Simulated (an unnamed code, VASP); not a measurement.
GeS in VASP and in the unnamed code

```
Ge S
1.0
    10.67535    0.00000    0.00000
     0.00000    3.71241    0.00000
     0.00000    0.00000    4.38128
Ge S
4 4
Direct
  0.62463 0.25000 0.36930
  0.87537 0.75000 0.86930
  0.12463 0.25000 0.13070
  0.37537 0.75000 0.63070
  0.84797 0.25000 0.50261
  0.65203 0.75000 0.00261
  0.34797 0.25000 0.99739
  0.15203 0.75000 0.49739
```

Change from the starting cell: volume scaled by 1.06, ions relaxed.

Alike in both runs: functional PBE; k mesh 5 × 12 × 10; occupations fermi-dirac, width 0.02 eV; no spin polarisation.

The unnamed code relaxed the structure, and its values are those at the end. VASP's run is a single point on that final structure, the one shown.

|  | VASP | unnamed code |
| --- | --- | --- |
| version | VASP 6.6.1 | unnamed code |
| potentials or method | VASP PAW PBE potentials, release 64 (Ge_d, S) | plane-wave PAW, scalar-relativistic |
| plane-wave cutoff (eV) | 500 | 420 |
| valence electrons in the cell | 80 | 80 |

The unnamed code gave:

| Item | Value |
| --- | --- |
| gap on the k mesh at the Fermi level (eV) | 1.31 |
| pressure (GPa) | 0.0 |
| rms of the force components (eV/Å) | 0.012 |

Q: What did VASP give for the same quantities?

A: gap on the k mesh at the Fermi level (eV): 1.30; pressure (GPa): -0.1; rms of the force components (eV/Å): 0.010.

The unnamed code's warnings: stress scf threshold loose.

How long it took:

|  | VASP | unnamed code |
| --- | --- | --- |
| wall time | not given | 265 s |
| run on | 1 core | 1 thread |
| processor | AMD EPYC 9R45 (Zen 5) | Intel Xeon Platinum 8259CL (Skylake/Cascade Lake) |
| launch command | `mpirun -np 1 vasp_std > vasp.out` | `dft run input.yaml --threads 1 --pin off --max-ram 3072MiB --backend cpu --events-out ev --progress --plain --runs-dir out` |

Each run was timed once on a host shared with other jobs, which can slow it. The unnamed code's time covers its whole relaxation, of 6 steps. The unnamed code was a development build. These times show the scale of the cost.
